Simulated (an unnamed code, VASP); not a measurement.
One calculation of TaTeP, two programs

The input INCAR:

```
SYSTEM = TaTeP
  ALGO = Normal
  EDIFF = 1E-7
  EDIFFG = -0.04
  ENCUT = 600
  GGA = PE
  IBRION = 2
  ISIF = 3
  ISMEAR = 0
  LASPH = .TRUE.
  LCHARG = .FALSE.
  LREAL = .FALSE.
  LWAVE = .FALSE.
  NELM = 80
  NSW = 90
  PREC = Accurate
  SIGMA = 0.1
```

Contents of KPOINTS:

```
k-points
0
G
  4 4 4
  0 0 0
```

File POSCAR:

```
TaTeP
1.0
    4.5017969800      0.0000000000      0.0000000000
    0.0000000000      4.5017969800      0.0000000000
    0.0000000000      0.0000000000      7.1466650200
Ta Te P
1 1 1
Direct
    0.5000000000      0.5000000000      0.5000000000
    0.5000000000      0.5000000000      0.0000000000
    0.0000000000      0.0000000000      0.5000000000
```

Input for the unnamed code:

```yaml
crystal:
  lattice:
    - [4.50179698, 0.0, 0.0]
    - [0.0, 4.50179698, 0.0]
    - [0.0, 0.0, 7.14666502]
  atoms:
    - { symbol: Ta, position: [0.5, 0.5, 0.5] }
    - { symbol: Te, position: [0.5, 0.5, 0.0] }
    - { symbol: P, position: [0.0, 0.0, 0.5] }
basis:
  ecutwfc: 420
kpoints:
  mp_grid: { grid: [4, 4, 4] }
hamiltonian:
  xc: pbe
scf:
  occupations: { method: gaussian, width: 0.1 }
  lower_state_search: "off"
output:
  forces: true
  stress: true
  eigenvalues: true
relax:
  adjacent_minimum: "off"
  f_tol: 0.04
  max_steps: 70
  cell: { stress_tol: 0.4 }
```

Alike in both runs: task relaxation of cell and atoms; functional PBE; k mesh 4 × 4 × 4; occupations gaussian, width 0.1 eV; no spin polarisation.

```csv
,VASP,unnamed code
version,VASP 6.6.1,unnamed code
potentials or method,"VASP PAW PBE potentials, release 64 (Ta_pv, Te, P), cutoff 600 eV","scalar-relativistic, plane waves, PAW"
valence electrons in the cell,22,34
```

```tsv
	VASP	unnamed code	unnamed code less VASP
gap on the k mesh at the Fermi level, each at its own relaxed structure (eV)	none	none	-
relaxed volume (Å³/atom)	23.06	23.05	-0.005
relaxed cell length with the largest relative difference (Å)	5.777	5.765	-0.0115
```

A gap of «none» marks a metal or a gap that the smearing closes. VASP's potentials hold 22 valence electrons a cell and the unnamed code's 34, so a difference there can come from the potentials and not from the codes.

Neither program's run includes spin-orbit coupling. Noted on VASP's run: the volume moved by over 15 %.

Time and hardware:

|  | unnamed code | VASP |
| --- | --- | --- |
| wall time | 25 s | not given |
| run on | 1 thread | 1 core |
| processor | Arm Neoverse V2 | Intel Xeon Platinum 8488C (Sapphire Rapids) |
| launch command | `dft run input.yaml --threads 1 --pin off --max-ram 2048MiB --backend cpu --events-out ev --progress --plain --runs-dir out` | `mpirun -np 1 vasp_std > vasp.out` |

Each time is that of a single run on a host shared with other jobs, which can slow it. The unnamed code's time covers its whole relaxation, of 9 steps. The unnamed code was a development build.
